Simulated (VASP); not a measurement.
# Al7N (Fm-3m) in VASP: notebook, part 2 of 2

VASP 6.6.1. Earlier steps stand in the parts before.

### Step 4. Relaxation of cell and atoms, PBE

This run uses another cell than the first one, of 14.47 Å³/atom.

The input, INCAR:

```
SYSTEM = Al7N
PREC = Accurate
ENCUT = 600
EDIFF = 1E-7
ISMEAR = 0
SIGMA = 0.2
LREAL = .False.
LASPH = .True.
NELM = 120
ALGO = Normal
ISIF = 3
LWAVE = .False.
LCHARG = .False.
GGA = PE
IBRION = 2
NSW = 36
EDIFFG = -0.08
GGA_COMPAT = .False.
NELMIN = 4
```

The input, KPOINTS:

```
regular mesh
0
Gamma
  4 4 4
  0 0 0
```

The input, POSCAR:

```
Al7N
1.0
    0.0000000000      3.8681590900      3.8681590900
    3.8681590900      0.0000000000      3.8681590900
    3.8681590900      3.8681590900      0.0000000000
Al N
7 1
Direct
    0.8075381200      0.1924618800      0.1924618800
    0.1924618800      0.8075381200      0.8075381200
    0.1924618800      0.8075381200      0.1924618800
    0.8075381200      0.1924618800      0.8075381200
    0.1924618800      0.1924618800      0.8075381200
    0.8075381200      0.8075381200      0.1924618800
    0.5000000000      0.5000000000      0.5000000000
    0.0000000000      0.0000000000      0.0000000000
```

Potentials or basis: VASP PAW PBE potentials, release 64 (Al, N).

On the command line:

```
$ cat potpaw_PBE.64/Al/POTCAR potpaw_PBE.64/N/POTCAR > POTCAR
$ mpirun -np 1 vasp_std > vasp.out
```

OUTCAR:

```text
SYSTEM = Al7N
   PREC = Accurate
   ENCUT = 600
   EDIFF = 1E-7
   ISMEAR = 0
   LREAL = .False.
   LASPH = .True.
   NELM = 120
   ISIF = 3
   GGA = PE
   IBRION = 2
   NSW = 36
   EDIFFG = -0.08
   NELMIN = 4

 ion  position               nearest neighbor table
   1  0.808  0.192  0.192-   8 1.49   4 2.11   5 2.11   6 2.11   3 2.11   7 2.38   2 2.98   4 3.36
                             6 3.36   3 3.36   5 3.36
   2  0.192  0.808  0.808-   8 1.49   4 2.11   5 2.11   6 2.11   3 2.11   7 2.38   1 2.98   4 3.36
                             6 3.36   3 3.36   5 3.36
   3  0.192  0.808  0.192-   8 1.49   2 2.11   5 2.11   6 2.11   1 2.11   7 2.38   4 2.98   1 3.36
                             2 3.36   6 3.36   5 3.36
   4  0.808  0.192  0.808-   8 1.49   2 2.11   5 2.11   6 2.11   1 2.11   7 2.38   3 2.98   6 3.36
                             1 3.36   2 3.36   5 3.36
   5  0.192  0.192  0.808-   8 1.49   2 2.11   3 2.11   4 2.11   1 2.11   7 2.38   6 2.98   3 3.36
                             4 3.36   1 3.36   2 3.36
   6  0.808  0.808  0.192-   8 1.49   2 2.11   3 2.11   4 2.11   1 2.11   7 2.38   5 2.98   4 3.36
                             1 3.36   2 3.36   3 3.36
   7  0.500  0.500  0.500-   1 2.38   2 2.38   3 2.38   4 2.38   5 2.38   6 2.38
   8  0.000  0.000  0.000-   1 1.49   2 1.49   3 1.49   4 1.49   5 1.49   6 1.49

  LATTYP: Found a face centered cubic cell.
 ALAT       =     7.7363181800

  Lattice vectors:

 A1 = (   0.0000000000,   3.8681590900,   3.8681590900)
 A2 = (   3.8681590900,   0.0000000000,   3.8681590900)
 A3 = (   3.8681590900,   3.8681590900,   0.0000000000)

Analysis of symmetry for initial positions (statically):
=====================================================================
 Subroutine PRICEL returns:
 Original cell was already a primitive cell.

 Routine SETGRP: Setting up the symmetry group for a
 face centered cubic supercell.

 Subroutine GETGRP returns: Found 48 space group operations
 (whereof 48 operations were pure point group operations)
 out of a pool of 48 trial point group operations.

The static configuration has the point symmetry O_h .

Analysis of symmetry for dynamics (positions and initial velocities):
=====================================================================
 Subroutine PRICEL returns:
 Original cell was already a primitive cell.

 Routine SETGRP: Setting up the symmetry group for a
 face centered cubic supercell.

 Subroutine GETGRP returns: Found 48 space group operations
 (whereof 48 operations were pure point group operations)
 out of a pool of 48 trial point group operations.

The dynamic configuration has the point symmetry O_h .

 Subroutine INISYM returns: Found 48 space group operations
 (whereof 48 operations are pure point group operations),
 and found     1 'primitive' translations

----------------------------------------------------------------------------------------

                                     Primitive cell

  volume of cell :     115.7559

  direct lattice vectors                    reciprocal lattice vectors
     0.000000000  3.868159090  3.868159090    -0.129260454  0.129260454  0.129260454
     3.868159090  0.000000000  3.868159090     0.129260454 -0.129260454  0.129260454
     3.868159090  3.868159090  0.000000000     0.129260454  0.129260454 -0.129260454

  length of vectors
     5.470403046  5.470403046  5.470403046     0.223885674  0.223885674  0.223885674

  position of ions in fractional coordinates (direct lattice)
[... 42 lines left out ...]
 ===========================================

 Found      8 irreducible k-points:

 Following reciprocal coordinates:
            Coordinates               Weight
  0.000000  0.000000  0.000000      1.000000
  0.250000  0.000000  0.000000      8.000000
  0.500000  0.000000  0.000000      4.000000
  0.250000  0.250000  0.000000      6.000000
  0.500000  0.250000  0.000000     24.000000
 -0.250000  0.250000  0.000000     12.000000
  0.500000  0.500000  0.000000      3.000000
 -0.250000  0.500000  0.250000      6.000000
   k-points           NKPTS =      8   k-points in BZ     NKDIM =      8   number of bands    NBANDS=     18
   number of dos      NEDOS =    301   number of ions     NIONS =      8
   total plane-waves  NPLWV = 110592
   dimension x,y,z NGX =    48 NGY =   48 NGZ =   48
   dimension x,y,z NGXF=    96 NGYF=   96 NGZF=   96
   ions per type =               7   1
   NGX,Y,Z   is equivalent  to a cutoff of  14.59, 14.59, 14.59 a.u.
   NGXF,Y,Z  is equivalent  to a cutoff of  29.17, 29.17, 29.17 a.u.
 SYSTEM =  Al7N
   PREC   = accura    normal or accurate (medium, high low for compatibility)
   ISTART =      0    job   : 0-new  1-cont  2-samecut
   ICHARG =      2    charge: 1-file 2-atom 10-const
   ISPIN  =      1    spin polarized calculation?
   LNONCOLLINEAR =      F non collinear calculations
   LSORBIT =      F    spin-orbit coupling
   LASPH  =      T    aspherical Exc in radial PAW
   ENCUT  =  600.0 eV  44.10 Ry    6.64 a.u.  10.93 10.93 10.93*2*pi/ulx,y,z
   NELM   =    120;   NELMIN=  4; NELMDL= -5     # of ELM steps
   EDIFF  = 0.1E-06   stopping-criterion for ELM
   LREAL  =      F    real-space projection
   EDIFFG = -.8E-01   stopping-criterion for IOM
   NSW    =     36    number of steps for IOM
   IBRION =      2    ionic relax: 0-MD 1-quasi-New 2-CG
   NFREE  =      1    steps in history (QN), initial steepest desc. (CG)
   ISIF   =      3    stress and relaxation
   ISYM   =      2    0-nonsym 1-usesym 2-fastsym
   POTIM  = 0.5000    time-step for ionic-motion
   TEBEG  =    0.0;   TEEND  =   0.0 temperature during run
   PSTRESS=    0.0 pullay stress
   NELECT =      26.0000    total number of electrons
   NUPDOWN=      -1.0000    fix difference up-down
   EMIN   =  10.00;   EMAX   =-10.00  energy-range for DOS
   EFERMI =   0.00;   METHOD = LEGACY
   ISMEAR =     0;   SIGMA  =   0.20  broadening in eV -4-tet -1-fermi 0-gaus
   EFERMI_NEDOS =   21; number of points for ismear=-14 and -15
   IALGO  =     38    algorithm
   IMIX   =      4    mixing-type and parameters
     AMIX     =   0.40;   BMIX     =  1.00
     AMIX_MAG =   1.60;   BMIX_MAG =  1.00
  volume/ion in A,a.u.               =      14.47        97.64
  Fermi-wavevector in a.u.,A,eV,Ry     =   0.995142  1.880545 13.473947  0.990307
  Thomas-Fermi vector in A             =   2.127141
   LORBIT       =      0    0 simple, 1 ext, 2 COOP (PROOUT), +10 PAW based schemes
   GGA     = PE    functional components
   LHFCALC =     F    Hartree Fock is set to
   AEXX    =    0.0000 exact exchange contribution
   IVDW    =     0    specifies the selected vdW correction
   LEPSILON=     F    determine dielectric tensor
   LRPA    =     F    only Hartree local field effects (RPA)
 conjugate gradient relaxation of ions
 non-spin polarized calculation
 Gauss-broadening in eV      SIGMA  =   0.20
  energy-cutoff  :      600.00
  volume of cell :      115.76
 maximum number of plane-waves:      3895
 NGX is ok and might be reduce to    48

--------------------------------------- Ionic step        1  -------------------------------------------

 number of electron      26.0000001 magnetization

 Free energy of the ion-electron system (eV)
  ---------------------------------------------------
  ext. energy  EPLUGINS =         0.00000000
  ---------------------------------------------------
  free energy    TOTEN  =        -1.61345898 eV

  energy without entropy =       -1.51839192  energy(sigma->0) =       -1.56592545

------------------------ aborting loop because EDIFF is reached ----------------------------------------

  FORCE on cell =-STRESS in cart. coord.  units (eV):
  Direction    XX          YY          ZZ          XY          YZ          ZX
  --------------------------------------------------------------------------------------
  -------------------------------------------------------------------------------------
  Total       84.8220624     84.8220624     84.8220624     -0.0000000     -0.0000000      0.0000000
  in kB     1174.0225330   1174.0225330   1174.0225330     -0.0000000     -0.0000000      0.0000000
  external PRESSURE =    1174.0225330 kB  Pullay stress =       0.0000000 kB
[... 448 lines left out ...]
      5      -1.2235      2.00000
      6       0.3004      2.00000
[... 10 lines left out ...]
     17       7.4220      0.00000
     18       8.5851      0.00000

[... ionic steps 4 to 11 ...]

--------------------------------------- Ionic step       12  -------------------------------------------

 number of electron      25.9999998 magnetization

------------------------ aborting loop because EDIFF is reached ----------------------------------------
[... 79 lines left out ...]
--------------------------------------- Ionic step       14  -------------------------------------------

 number of electron      25.9999998 magnetization

 Free energy of the ion-electron system (eV)
  ---------------------------------------------------
  ext. energy  EPLUGINS =         0.00000000
  ---------------------------------------------------
  free energy    TOTEN  =       -28.91680548 eV

  energy without entropy =      -28.82794165  energy(sigma->0) =      -28.87237356

 E-fermi :   3.4854     XC(G=0):  -8.3509

 val. band max:        3.3185890989   @ k =  -0.2500   0.2500   0.0000
 cond. band min:       3.5623529209   @ k =   0.5000   0.2500   0.0000
 fundamental gap:      0.2437638220
 Fermi energy:         3.4854203130
[... 201 lines left out ...]
  FREE ENERGIE OF THE ION-ELECTRON SYSTEM (eV)
  ---------------------------------------------------
  free  energy   TOTEN  =       -28.9168054754 eV

  energy  without entropy=      -28.8279416481  energy(sigma->0) =      -28.87237356

 reached required accuracy - stopping structural energy minimisation
```

Run time: 8.5 min. Hardware: 1 thread of Intel Xeon 8481C, shared host; peak memory 0.33 GiB.

Results:

| Item | Value |
| --- | --- |
| Free energy | -28.9168 eV |
| Relaxed volume | 23.97 Å³/atom |
| Relaxed cell | a = 6.472 Å, b = 6.472 Å, c = 6.472 Å, α = 60.00°, β = 60.00°, γ = 60.00° |
| Space group after relaxing (to 0.1 Å) | Fm-3m (No. 225) |
| Energy gained by relaxing | 3412.9 meV/atom |
| Ionic steps | 14 |
| Pressure after relaxing | 0.5 GPa |
| Largest force after relaxing | 0.071 eV/Å |
| Band gap on the k mesh | zero (bands 13 and 14 overlap by 2.10 eV) |

Forces on the atoms (eV/Å):
```
Al  -0.071  0.000  0.000
Al   0.071  0.000  0.000
Al   0.000 -0.071  0.000
Al   0.000  0.071  0.000
Al   0.000  0.000 -0.071
Al   0.000  0.000  0.071
Al   0.000  0.000  0.000
N    0.000  0.000  0.000
```

The path:
| step | energy change (eV) | largest force (eV/Å) | pressure (GPa) | volume (Å³) |
| --- | --- | --- | --- | --- |
| 1 | 0.0000 | 23.6018 | 117.40 | 115.76 |
| 2 | 0.0840 | 10.7897 | 12.65 | 399.73 |
| 3 | -2.9563 | 9.4210 | 11.53 | 368.21 |
| 4 | -5.3389 | 8.4695 | 10.54 | 342.25 |
| 5 | -17.1601 | 6.5058 | 8.65 | 208.98 |
| 6 | -21.9916 | 5.4260 | 15.98 | 157.81 |
| 7 | -22.4434 | 3.3610 | 27.53 | 135.70 |
| 8 | -22.4965 | 4.8142 | 20.05 | 146.43 |
| 9 | -22.5663 | 4.5011 | 21.74 | 143.47 |
| 10 | -27.0102 | 1.0392 | -1.98 | 200.02 |
| 11 | -27.0099 | 1.0446 | -1.95 | 199.77 |
| 12 | -27.2532 | 0.4904 | -0.12 | 192.15 |
| 13 | -27.2816 | 0.1719 | 1.00 | 188.70 |
| 14 | -27.3033 | 0.0712 | 0.46 | 191.73 |

Final structure:
```
CELL_PARAMETERS angstrom
0.00000 4.57670 4.57670
4.57670 0.00000 4.57670
4.57670 4.57670 0.00000
ATOMIC_POSITIONS crystal
Al 0.77706 0.22294 0.22294
Al 0.22294 0.77706 0.77706
Al 0.22294 0.77706 0.22294
Al 0.77706 0.22294 0.77706
Al 0.22294 0.22294 0.77706
Al 0.77706 0.77706 0.22294
Al 0.50000 0.50000 0.50000
N 0.00000 0.00000 0.00000
```

Levels at points of the mesh, in eV from the Fermi level:
```
           k point  band 12  band 13  band 14  band 15  band 16  band 17
(0.00, 0.00, 0.00)    -1.62    -1.55    -1.55     1.28     1.28     1.28
(0.50, 0.00, 0.00)    -0.76    -0.18    -0.18     0.68     1.09     1.09
(0.50, 0.50, 0.00)     0.55     0.55     0.83     1.43     1.43     1.58
```

Caveat: the volume moved by over 15 % at a fixed basis, so the end points are rough; the relaxation stopped at a loose force limit of 0.08 eV/Å, so its end isn't a converged minimum.

### Step 5. Overview

```csv
cell,gap on the mesh (eV),pressure (GPa),relaxed volume (Å³/atom)
"relaxed from a = 5.438 Å, angles 60.0°, 8 atoms, atomic positions A",none,0.0,15.34
"relaxed from a = 5.437 Å, angles 60.0°, 8 atoms, atomic positions A",none,0.0,15.34
"relaxed from a = 5.470 Å, angles 60.0°, 8 atoms, atomic positions B",none,0.5,23.97
```

Alike in all rows: task relaxation of cell and atoms; level PBE; potentials or basis VASP PAW PBE potentials, release 64 (Al, N); no spin polarisation; k mesh 4 × 4 × 4; cutoff (eV) 600; smearing gaussian 0.2 eV.

Caveats: the volume moved by over 15 % at a fixed basis, so the end points are rough (at least some runs); the relaxation stopped at a loose force limit of 0.08 eV/Å, so its end isn't a converged minimum (at least some runs).

Absolute energies hang on the potentials; compare differences alone.

The gap in the log of VASP goes by the Fermi energy; the results here count the filled bands.